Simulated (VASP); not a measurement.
Write the native input for VASP 6.6.1 that does the following.

- Task: single point
- Functional: PBE
- Dispersion: D3(BJ)
- Potentials or basis: VASP PAW PBE potentials, release 64 (Cl)
- Cutoff: 520 eV
- k mesh: 4 × 4 × 1
- Occupations: gaussian, width 0.1 eV
- Spin: no spin polarisation
- Dipole correction: yes
- Further INCAR settings: ALGO = Normal; EDIFF = 1e-06; NBANDS = 14

The structure of Cl2 lies in POSCAR:

```
Cl
1.0
    5.7606628207      0.0000000000      0.0000000000
   -2.8803314104      4.9888803454      0.0000000000
    0.0000000000      0.0000000000     22.7035614970
Cl
2
Direct
    0.3865176865      0.6284637461      0.6528121831
    0.0704187799      0.9477744142      0.6521444892
```

The input as run:

INCAR

```
PREC     = Accurate       # precision mode
ENCUT    = 520            # plane-wave cutoff, eV
EDIFF    = 1E-6           # SCF threshold, eV
ISMEAR   = 0              # smearing method
SIGMA    = 0.1            # smearing width, eV
LREAL    = False          # projectors in reciprocal space
LASPH    = True           # aspherical terms in the spheres
NELM     = 60             # most SCF steps
ALGO     = Normal         # electronic algorithm
ISIF     = 2              # what is computed and relaxed
LWAVE    = False          # write WAVECAR
LCHARG   = True           # write CHGCAR
LDIPOL   = True         
IDIPOL   = 3            
DIPOL    = 0.5 0.5 0.652
GGA      = PE             # functional
IVDW     = 12             # dispersion correction
LELF     = True           # ELF
LVHAR    = True         
LVACPOTAV= True         
NBANDS   = 14             # bands
```

KPOINTS

```
regular mesh
0
Gamma
  4 4 1
```

Potentials or basis: VASP PAW PBE potentials, release 64 (Cl).

Command:

```console
$ cat potpaw_PBE.64/Cl/POTCAR > POTCAR
$ mpirun -np 1 vasp_std > vasp.out
```

Results of the run:

```yaml
Largest_force: 0.482 eV/Å
Gap_between_the_frontier_levels: 0.06 eV (least direct gap 0.09 eV)
Dispersion_energy_per_atom: -0.039 eV
```

Run time: 92 s on 1 thread of AMD EPYC 9R45 96-Core Processor (Zen 5), with other jobs on the host, peak memory 0.74 GiB.
